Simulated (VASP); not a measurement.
Here is a VASP 6.6.1 calculation.

The input INCAR:

```
PREC = Accurate
ENCUT = 600
EDIFF = 1E-6
ISMEAR = 0
SIGMA = 0.05
LREAL = False
LASPH = True
NELM = 120
ALGO = Normal
ISIF = 2
LWAVE = False
LCHARG = False
GGA = PE
NBANDS = 33
GGA_COMPAT = False
```

KPOINTS

```
regular mesh
0
Gamma
  8 8 8
```

Contents of POSCAR:

```
ZrO2
1.0
   -2.0557615643      2.0154525140      5.1925744577
    2.0557615643     -2.0154525140      5.1925744577
    2.0557615643      2.0154525140     -5.1925744577
Zr O
2 4
Direct
    0.0000000000      0.0000000000      0.0000000000
    0.7500000000      0.2500000000      0.5000000000
    0.7988244915      0.7988244915      0.0000000000
    0.2011755085      0.2011755085      0.0000000000
    0.9511755085      0.4511755085      0.5000000000
    0.5488244915      0.0488244915      0.5000000000
```

Potentials or basis: VASP PAW PBE potentials, release 64 (Zr_sv, O).

The run is started by

```bash
$ cat potpaw_PBE.64/Zr_sv/POTCAR potpaw_PBE.64/O/POTCAR > POTCAR
$ mpirun -np 1 vasp_std > vasp.out
```

(1) What does it give for the pressure?

(2) What does it give for the band gap on the k mesh?

(3) Predict the largest force.

Answers

(1) 4.1 GPa.

(2) 3.74 eV (least direct gap 3.97 eV).

(3) 0.736 eV/Å.

Caveat: the cell differs from its parent crystal (normal strain along x +0.0200, normal strain along z -0.0350); the stress differs along the axes, from -3 to 12 GPa.

Run time: the PBE single point behind this (6 atoms in its input) took 9.5 min of wall time on one MPI rank of virtual AMD Turin. The host was shared with other jobs.
